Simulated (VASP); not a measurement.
# TaF3 (Pm-3m) in VASP: further runs

TaF3 is run at these levels: LDA; tasks: single point.

Everything below comes from runs of VASP 6.6.1. Logs are shortened: lines on timing, memory, paths and dates and some standing lists are left out, and cuts for length are marked.

**1. The cell of the first run**

Symmetry: Pm-3m, No. 221, cubic system. Conventional cell: a = 3.901 Å, b = 3.901 Å, c = 3.901 Å, α = 90.00°, β = 90.00°, γ = 90.00°. Ta (site symmetry m-3m) has 6 F at 1.95 Å within 2.6 Å. Within 2.6 Å of F (site symmetry 4/mmm) lie 2 Ta at 1.95 Å.

**2. Single point, LDA**

The input, INCAR:

```
PREC = Accurate
ENCUT = 600
EDIFF = 1E-6
ISMEAR = 0
SIGMA = 0.15
LREAL = F
LASPH = T
NELM = 120
ALGO = Normal
ISIF = 2
LWAVE = F
LCHARG = F
GGA = CA
NBANDS = 24
GGA_COMPAT = F
```

The input, KPOINTS:

```
Automatic mesh
0
Gamma
  14 14 14
```

The input, POSCAR:

```
TaF3
1.0
    3.9012000000      0.0000000000      0.0000000000
    0.0000000000      3.9012000000      0.0000000000
    0.0000000000      0.0000000000      3.9012000000
Ta F
1 3
Direct
    0.0000000000      0.0000000000      0.0000000000
    0.5000000000      0.0000000000      0.0000000000
    0.0000000000      0.5000000000      0.0000000000
    0.0000000000      0.0000000000      0.5000000000
```

Potentials or basis: VASP PAW LDA potentials, release 64 (Ta_pv, F).

The run is started by

```
cat potpaw_LDA.64/Ta_pv/POTCAR potpaw_LDA.64/F/POTCAR > POTCAR
mpirun -np 1 vasp_std > vasp.out
```

OUTCAR:

```text
PREC = Accurate
   ENCUT = 600
   EDIFF = 1E-6
   ISMEAR = 0
   LREAL = F
   LASPH = T
   NELM = 120
   ISIF = 2
   GGA = CA

 ion  position               nearest neighbor table
   1  0.000  0.000  0.000-   2 1.95   3 1.95   4 1.95   4 1.95   3 1.95   2 1.95
   2  0.500  0.000  0.000-   1 1.95   1 1.95
   3  0.000  0.500  0.000-   1 1.95   1 1.95
   4  0.000  0.000  0.500-   1 1.95   1 1.95

  LATTYP: Found a simple cubic cell.
 ALAT       =     3.9012000000

  Lattice vectors:

 A1 = (   3.9012000000,   0.0000000000,   0.0000000000)
 A2 = (   0.0000000000,   3.9012000000,   0.0000000000)
 A3 = (   0.0000000000,   0.0000000000,   3.9012000000)

Analysis of symmetry for initial positions (statically):
=====================================================================
 Subroutine PRICEL returns:
 Original cell was already a primitive cell.

 Routine SETGRP: Setting up the symmetry group for a
 simple cubic supercell.

 Subroutine GETGRP returns: Found 48 space group operations
 (whereof 48 operations were pure point group operations)
 out of a pool of 48 trial point group operations.

The static configuration has the point symmetry O_h .

Analysis of symmetry for dynamics (positions and initial velocities):
=====================================================================
 Subroutine PRICEL returns:
 Original cell was already a primitive cell.

 Routine SETGRP: Setting up the symmetry group for a
 simple cubic supercell.

 Subroutine GETGRP returns: Found 48 space group operations
 (whereof 48 operations were pure point group operations)
 out of a pool of 48 trial point group operations.

The dynamic configuration has the point symmetry O_h .

 Subroutine INISYM returns: Found 48 space group operations
 (whereof 48 operations are pure point group operations),
 and found     1 'primitive' translations

----------------------------------------------------------------------------------------

                                     Primitive cell

  volume of cell :      59.3738

  direct lattice vectors                    reciprocal lattice vectors
     3.901200000  0.000000000  0.000000000     0.256331385  0.000000000  0.000000000
     0.000000000  3.901200000  0.000000000     0.000000000  0.256331385  0.000000000
     0.000000000  0.000000000  3.901200000     0.000000000  0.000000000  0.256331385

  length of vectors
     3.901200000  3.901200000  3.901200000     0.256331385  0.256331385  0.256331385

  position of ions in fractional coordinates (direct lattice)
     0.000000000  0.000000000  0.000000000
     0.500000000  0.000000000  0.000000000
     0.000000000  0.500000000  0.000000000
     0.000000000  0.000000000  0.500000000

  ion indices of the primitive-cell ions
   primitive index   ion index
                 1           1
                 2           2
                 3           3
                 4           4

----------------------------------------------------------------------------------------

 KPOINTS: Automatic mesh

Automatic generation of k-mesh.
 Grid dimensions read from file:
 generate k-points for:   14   14   14

 Generating k-lattice:

  Cartesian coordinates                     Fractional coordinates (reciprocal lattice)
     0.018309385  0.000000000  0.000000000     0.071428571  0.000000000  0.000000000
     0.000000000  0.018309385  0.000000000     0.000000000  0.071428571  0.000000000
     0.000000000  0.000000000  0.018309385     0.000000000  0.000000000  0.071428571

  Length of vectors
     0.018309385  0.018309385  0.018309385

  Shift w.r.t. Gamma in fractional coordinates (k-lattice)
     0.000000000  0.000000000  0.000000000

 Subroutine IBZKPT returns following result:
 ===========================================

 Found    120 irreducible k-points:

 Following reciprocal coordinates:
            Coordinates               Weight
  0.000000  0.000000  0.000000      1.000000
  0.071429  0.000000  0.000000      6.000000
  0.142857  0.000000  0.000000      6.000000
  0.214286  0.000000  0.000000      6.000000
  0.285714  0.000000  0.000000      6.000000
  0.357143  0.000000  0.000000      6.000000
[... 16 lines left out ...]
  0.285714  0.214286  0.000000     24.000000
  0.357143  0.214286  0.000000     24.000000
 [... further k-points ...]
   k-points           NKPTS =    120   k-points in BZ     NKDIM =    120   number of bands    NBANDS=     24
   number of dos      NEDOS =    301   number of ions     NIONS =      4
   total plane-waves  NPLWV =  32768
   dimension x,y,z NGX =    32 NGY =   32 NGZ =   32
   dimension x,y,z NGXF=    64 NGYF=   64 NGZF=   64
   ions per type =               1   3
   NGX,Y,Z   is equivalent  to a cutoff of  13.64, 13.64, 13.64 a.u.
   NGXF,Y,Z  is equivalent  to a cutoff of  27.27, 27.27, 27.27 a.u.
 SYSTEM =  unknown system
   PREC   = accura    normal or accurate (medium, high low for compatibility)
   ISTART =      0    job   : 0-new  1-cont  2-samecut
   ICHARG =      2    charge: 1-file 2-atom 10-const
   ISPIN  =      1    spin polarized calculation?
   LNONCOLLINEAR =      F non collinear calculations
   LSORBIT =      F    spin-orbit coupling
   LASPH  =      T    aspherical Exc in radial PAW
   ENCUT  =  600.0 eV  44.10 Ry    6.64 a.u.   7.79  7.79  7.79*2*pi/ulx,y,z
   NELM   =    120;   NELMIN=  2; NELMDL= -5     # of ELM steps
   EDIFF  = 0.1E-05   stopping-criterion for ELM
   LREAL  =      F    real-space projection
   EDIFFG = 0.1E-04   stopping-criterion for IOM
   NSW    =      0    number of steps for IOM
   IBRION =     -1    ionic relax: 0-MD 1-quasi-New 2-CG
   NFREE  =      0    steps in history (QN), initial steepest desc. (CG)
   ISIF   =      2    stress and relaxation
   ISYM   =      2    0-nonsym 1-usesym 2-fastsym
   POTIM  = 0.5000    time-step for ionic-motion
   TEBEG  =    0.0;   TEEND  =   0.0 temperature during run
   PSTRESS=    0.0 pullay stress
   NELECT =      32.0000    total number of electrons
   NUPDOWN=      -1.0000    fix difference up-down
   EMIN   =  10.00;   EMAX   =-10.00  energy-range for DOS
   EFERMI =   0.00;   METHOD = LEGACY
   ISMEAR =     0;   SIGMA  =   0.15  broadening in eV -4-tet -1-fermi 0-gaus
   EFERMI_NEDOS =   21; number of points for ismear=-14 and -15
   IALGO  =     38    algorithm
   IMIX   =      4    mixing-type and parameters
     AMIX     =   0.40;   BMIX     =  1.00
     AMIX_MAG =   1.60;   BMIX_MAG =  1.00
  volume/ion in A,a.u.               =      14.84       100.17
  Fermi-wavevector in a.u.,A,eV,Ry     =   1.332273  2.517631 24.149685  1.774952
  Thomas-Fermi vector in A             =   2.461221
   LORBIT       =      0    0 simple, 1 ext, 2 COOP (PROOUT), +10 PAW based schemes
   GGA     = CA    functional components
   LHFCALC =     F    Hartree Fock is set to
   AEXX    =    0.0000 exact exchange contribution
   IVDW    =     0    specifies the selected vdW correction
   LEPSILON=     F    determine dielectric tensor
   LRPA    =     F    only Hartree local field effects (RPA)
 non-spin polarized calculation
 Gauss-broadening in eV      SIGMA  =   0.15
  energy-cutoff  :      600.00
  volume of cell :       59.37
 maximum number of plane-waves:      2003
 NGX is ok and might be reduce to    32

 number of electron      31.9999957 magnetization

 Free energy of the ion-electron system (eV)
  ---------------------------------------------------
  ext. energy  EPLUGINS =         0.00000000
  ---------------------------------------------------
  free energy    TOTEN  =       -29.17379905 eV

  energy without entropy =      -29.14677025  energy(sigma->0) =      -29.16028465

 E-fermi :   4.4905     XC(G=0):  -9.7022

 val. band max:        4.4893237457   @ k =   0.3571   0.2143   0.2143
 cond. band min:       4.4997608997   @ k =   0.2857   0.2857   0.1429
 fundamental gap:      0.0104371541
 Fermi energy:         4.4904686070

 k-point     1 :       0.0000    0.0000    0.0000
  band No.  band energies     occupation
      1     -32.3601      2.00000
      2     -32.3601      2.00000
      3     -32.3601      2.00000
      4     -24.0752      2.00000
      5     -23.7292      2.00000
      6     -23.7292      2.00000
[... 16 lines left out ...]
     23      12.8469      0.00000
     24      13.3258      0.00000

 k-point     2 :       0.0714    0.0000    0.0000
  band No.  band energies     occupation
      1     -32.3796      2.00000
      2     -32.3598      2.00000
      3     -32.3598      2.00000
      4     -24.0538      2.00000
      5     -23.7289      2.00000
      6     -23.6905      2.00000
[... 16 lines left out ...]
     23      12.8912      0.00000
     24      13.2008      0.00000

 k-point     3 :       0.1429    0.0000    0.0000
  band No.  band energies     occupation
      1     -32.4335      2.00000
      2     -32.3589      2.00000
      3     -32.3589      2.00000
      4     -24.0134      2.00000
      5     -23.7279      2.00000
      6     -23.5610      2.00000
[... 16 lines left out ...]
     23      13.0188      0.00000
     24      13.3179      0.00000

 k-point     4 :       0.2143    0.0000    0.0000
  band No.  band energies     occupation
      1     -32.5091      2.00000
      2     -32.3577      2.00000
      3     -32.3577      2.00000
      4     -23.9837      2.00000
      5     -23.7264      2.00000
      6     -23.3415      2.00000
[... 16 lines left out ...]
     23      13.2124      0.00000
     24      13.5485      0.00000

 k-point     5 :       0.2857    0.0000    0.0000
  band No.  band energies     occupation
      1     -32.5901      2.00000
      2     -32.3563      2.00000
      3     -32.3563      2.00000
      4     -23.9666      2.00000
      5     -23.7248      2.00000
      6     -23.0756      2.00000
[... 16 lines left out ...]
     23      13.4419      0.00000
     24      13.8759      0.00000

 k-point     6 :       0.3571    0.0000    0.0000
  band No.  band energies     occupation
      1     -32.6606      2.00000
      2     -32.3551      2.00000
      3     -32.3551      2.00000
      4     -23.9571      2.00000
      5     -23.7234      2.00000
      6     -22.8234      2.00000
[... 16 lines left out ...]
     23      13.6643      0.00000
     24      14.2651      0.00000
[... 379 lines left out ...]
 k-point    21 :       0.5000    0.1429    0.0000
  band No.  band energies     occupation
      1     -32.7236      2.00000
      2     -32.4272      2.00000
      3     -32.3528      2.00000
      4     -23.8752      2.00000
      5     -23.5678      2.00000
      6     -22.5756      2.00000
[... 16 lines left out ...]
     23      13.2617      0.00000
     24      14.0033      0.00000

 k-point    22 :       0.2143    0.2143    0.0000
  band No.  band energies     occupation
      1     -32.5075      2.00000
      2     -32.5056      2.00000
      3     -32.3553      2.00000
      4     -23.8764      2.00000
      5     -23.4009      2.00000
      6     -23.2926      2.00000
[... 16 lines left out ...]
     23      11.1560      0.00000
     24      13.6877      0.00000

 k-point    23 :       0.2857    0.2143    0.0000
  band No.  band energies     occupation
      1     -32.5875      2.00000
      2     -32.5051      2.00000
      3     -32.3539      2.00000
      4     -23.8624      2.00000
      5     -23.3542      2.00000
      6     -23.0691      2.00000
[... 16 lines left out ...]
     23      11.3951      0.00000
     24      13.8680      0.00000

 k-point    24 :       0.3571    0.2143    0.0000
  band No.  band energies     occupation
      1     -32.6579      2.00000
      2     -32.5038      2.00000
      3     -32.3527      2.00000
      4     -23.8550      2.00000
      5     -23.3475      2.00000
      6     -22.8201      2.00000
[... 16 lines left out ...]
     23      11.7848      0.00000
     24      13.9283      0.00000

 [... further k-points ...]

------------------------ aborting loop because EDIFF is reached ----------------------------------------

  FORCE on cell =-STRESS in cart. coord.  units (eV):
  Direction    XX          YY          ZZ          XY          YZ          ZX
  --------------------------------------------------------------------------------------
  -------------------------------------------------------------------------------------
  Total        6.0283773      6.0283773      6.0283773      0.0000000     -0.0000000      0.0000000
  in kB      162.6733330    162.6733330    162.6733330      0.0000000     -0.0000000      0.0000000
  external PRESSURE =     162.6733330 kB  Pullay stress =       0.0000000 kB

 VOLUME and BASIS-vectors are now :
 -----------------------------------------------------------------------------
  energy-cutoff  :      600.00
  volume of cell :       59.37
      direct lattice vectors                 reciprocal lattice vectors
     3.901200000  0.000000000  0.000000000     0.256331385  0.000000000  0.000000000
     0.000000000  3.901200000  0.000000000     0.000000000  0.256331385  0.000000000
     0.000000000  0.000000000  3.901200000     0.000000000  0.000000000  0.256331385

 POSITION                                       TOTAL-FORCE (eV/Angst)
 -----------------------------------------------------------------------------------
      0.00000      0.00000      0.00000         0.000000      0.000000      0.000000
      1.95060      0.00000      0.00000         0.000000      0.000000      0.000000
      0.00000      1.95060      0.00000         0.000000      0.000000      0.000000
      0.00000      0.00000      1.95060         0.000000      0.000000      0.000000
 -----------------------------------------------------------------------------------
    total drift:                                0.000000      0.000000     -0.000000

  FREE ENERGIE OF THE ION-ELECTRON SYSTEM (eV)
  ---------------------------------------------------
  free  energy   TOTEN  =       -29.1737990528 eV

  energy  without entropy=      -29.1467702488  energy(sigma->0) =      -29.16028465
```

Wall time 84 s (1 thread of Intel Xeon (Emerald Rapids), shared host); peak memory 0.29 GiB.

What came out:

| Quantity | Value |
| --- | --- |
| Free energy | -29.1738 eV |
| Pressure | 16.3 GPa |
| Band gap on the k mesh | zero (bands 16 and 17 overlap by 3.08 eV) |

Caveat: the cell stands under pressure; spin-orbit coupling is left out, which moves the levels of the heavy elements.

**3. Single point, LDA**

INCAR is that of step 2.

The input, KPOINTS:

```
regular mesh
0
Gamma
  12 12 12
```

POSCAR is that of step 2.

Potentials or basis: VASP PAW LDA potentials, release 64 (Ta_pv, F).

The run is started by

```
cat potpaw_LDA.64/Ta_pv/POTCAR potpaw_LDA.64/F/POTCAR > POTCAR
mpirun -np 1 vasp_std > vasp.out
```

Run time: 58 s. Hardware: 1 thread of Intel Xeon (Emerald Rapids), shared host; peak memory 0.25 GiB.

It converged, with:

| Item | Value |
| --- | --- |
| Free energy | -29.1731 eV |
| Pressure | 16.3 GPa |
| Band gap on the k mesh | zero (bands 16 and 17 overlap by 3.08 eV) |

Levels at points of the mesh, in eV from the Fermi level:
```
           k point  band 13  band 14  band 15  band 16  band 17  band 18  band 19  band 20
(0.00, 0.00, 0.00)    -9.08    -9.08    -9.08    -1.27    -1.27    -1.27    -0.63     2.59
(0.50, 0.00, 0.00)    -9.25    -9.08    -9.08    -1.18     0.38     0.38     2.18     2.19
(0.50, 0.50, 0.00)    -9.50    -9.50    -8.43     0.49     0.49     1.50     3.30     4.67
(0.50, 0.50, 0.50)    -8.42    -8.42    -8.42     1.81     1.81     1.81     3.42     7.47
```

Caveat: the cell stands under pressure; spin-orbit coupling is left out, which moves the levels of the heavy elements.
